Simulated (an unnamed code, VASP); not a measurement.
# AlAs in VASP and in the unnamed code

Contents of INCAR:

```
SYSTEM = AlAs
  PREC = Accurate
  ENCUT = 400
  EDIFF = 1E-8
  ISMEAR = -1
  SIGMA = 0.05
  LREAL = .FALSE.
  LASPH = .TRUE.
  NELM = 120
  ALGO = Normal
  ISIF = 2
  LWAVE = .FALSE.
  LCHARG = .FALSE.
  GGA = PE
  LEFG = .TRUE.
  NBANDS = 11
  GGA_COMPAT = .FALSE.
```

Contents of KPOINTS:

```
regular mesh
0
G
  10 10 10
  0 0 0
```

The input POSCAR:

```
AlAs
1.0
    0.0000000000      2.8114034545      2.8114034545
    2.8114034545      0.0000000000      2.8114034545
    2.8114034545      2.8114034545      0.0000000000
Al As
1 1
Direct
    0.0000000000      0.0000000000      0.0000000000
    0.7500000000      0.7500000000      0.7500000000
```

Input for the unnamed code:

```yaml
crystal:
  lattice:
    - [0.0, 2.8114034545, 2.8114034545]
    - [2.8114034545, 0.0, 2.8114034545]
    - [2.8114034545, 2.8114034545, 0.0]
  atoms:
    - { symbol: Al, position: [0.0, 0.0, 0.0] }
    - { symbol: As, position: [0.75, 0.75, 0.75] }
kpoints:
  mp_grid: { grid: [10, 10, 10] }
scf:
  occupations: { method: fermi_dirac, width: 0.05 }
hamiltonian:
  xc: pbe
  pseudopotentials: { kind: paw }
output:
  forces: true
  stress: true
  eigenvalues: true
  efg: { contact_densities: true }
```

Change from the starting cell: volume scaled by 0.98, PAW files.

Alike in both runs: task electric field gradients; functional PBE; k mesh 10 × 10 × 10; occupations fermi-dirac, width 0.05 eV; no spin polarisation.

```csv
,VASP,unnamed code
version,VASP 6.6.1,unnamed code
potentials or method,"VASP PAW PBE potentials, release 64 (Al, As)","PAW with the unnamed code's default frozen-core files, scalar-relativistic"
plane-wave cutoff (eV),400,420
valence electrons in the cell,8,18
```

|  | VASP | unnamed code | unnamed code less VASP |
| --- | --- | --- | --- |
| pressure (GPa) | 4.4 | 4.2 | -0.18 |

VASP's potentials hold 8 valence electrons a cell and the unnamed code's 18, so a difference there can come from the potentials and not from the codes.
